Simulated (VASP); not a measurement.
**Te2Mo: single point with PBE**

Te2Mo, a slab with vacuum:

```
Mo Te
1.0
     3.47233    0.00000    0.00000
    -1.73616    3.00712    0.00000
     0.00000    0.00000   31.53418
Mo Te
1 2
Cartesian
  0.0000 2.0047 9.0000
  1.7362 1.0024 10.8220
  1.7362 1.0024 7.1780
```

This cell differs from its parent crystal: strain -2.5%.

```yaml
Program: VASP 6.6.1
Task: single point
Functional: PBE
Potentials_or_basis: VASP PAW PBE potentials, release 64 (Mo_sv, Te)
Cutoff: 520 eV
k_mesh: 12 × 12 × 1
Occupations: fermi-dirac, width 0.02 eV
Spin: no spin polarisation
```

- Largest force: 0.255 eV/Å
- Band gap on the k mesh: 1.26 eV, indirect (the least direct gap lies 2.9 meV higher)

Forces in eV/Å, atoms in the order of the input:
```
Mo   0.000  0.000  0.000
Te   0.000  0.000  0.255
Te   0.000  0.000 -0.255
```

Levels at points of the mesh, in eV from the valence-band top:
```csv
k point,band 9,band 10,band 11,band 12,band 13,band 14,band 15,band 16,band 17,band 18
"(0.00, 0.00, 0.00)",-1.57,-1.57,-0.78,-0.78,-0.66,3.31,3.31,3.60,3.60,4.13
"(0.50, 0.00, 0.00)",-3.38,-2.27,-1.78,-0.80,-0.14,1.57,1.84,3.34,3.79,4.04
```

Wall time 100 s on 1 thread of Intel(R) Xeon(R) 6975P-C (Granite Rapids), with other jobs on the host, peak memory 0.51 GiB.

Caveat: the cell differs from its parent crystal (strain -2.5%); spin-orbit coupling is left out, which moves the levels of the heavy elements.
